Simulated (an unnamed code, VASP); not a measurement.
## W: VASP beside the unnamed code

```
CELL_PARAMETERS angstrom
5.03204 0.00000 0.00000
0.00000 5.03204 0.00000
0.00000 0.00000 4.83076
ATOMIC_POSITIONS crystal
W 0.00000 0.00000 0.00000
W 0.50000 0.50000 0.50000
W 0.00000 0.50000 0.25000
W 0.00000 0.50000 0.75000
W 0.25000 0.00000 0.50000
W 0.75000 0.00000 0.50000
W 0.50000 0.75000 0.00000
W 0.50000 0.25000 0.00000
```

Change from the starting cell: strain +0.000 along x and y, -0.040 along z, atoms carried along.

Alike in both runs: task single point; functional PBEsol; k mesh 8 × 8 × 8; occupations gaussian, width 0.15 eV; no spin polarisation.

|  | VASP | unnamed code |
| --- | --- | --- |
| version | VASP 6.6.1 | unnamed code |
| potentials or method | VASP PAW PBE potentials, release 64 (W_sv) | scalar-relativistic, plane waves, PAW |
| plane-wave cutoff (eV) | 520 | 420 |
| valence electrons in the cell | 112 | 112 |

```tsv
	VASP	unnamed code	unnamed code less VASP
gap on the k mesh at the Fermi level (eV)	none	none	-
pressure (GPa)	15.8	14.7	-1.04
traceless stress, the component that is largest in VASP (GPa)	15.24	14.94	-0.306
rms of the force components (eV/Å)	0.031	0.030	-0.0013
```

VASP's potentials were made for PBE, not for PBEsol. Atom by atom the forces differ by 0.001 eV/Å (rms over components). A gap of «none» marks a metal or a gap that the smearing closes.

Spin-orbit coupling is off throughout.

Time and hardware:

|  | VASP | unnamed code |
| --- | --- | --- |
| wall time | not given | 14 s |
| run on | 1 core | 2 threads |
| processor | AMD EPYC 7R43 (Zen 3) | Arm Neoverse V2 |
| launch command | `mpirun -np 1 vasp_std > vasp.out` | `dft run input.yaml --threads 2 --pin off --max-ram 5120MiB --backend cpu --events-out ev --progress --plain --runs-dir out` |

Each time is that of a single run on a host shared with other jobs, which can slow it. A time includes anything else that the run computed. The unnamed code was a development build.
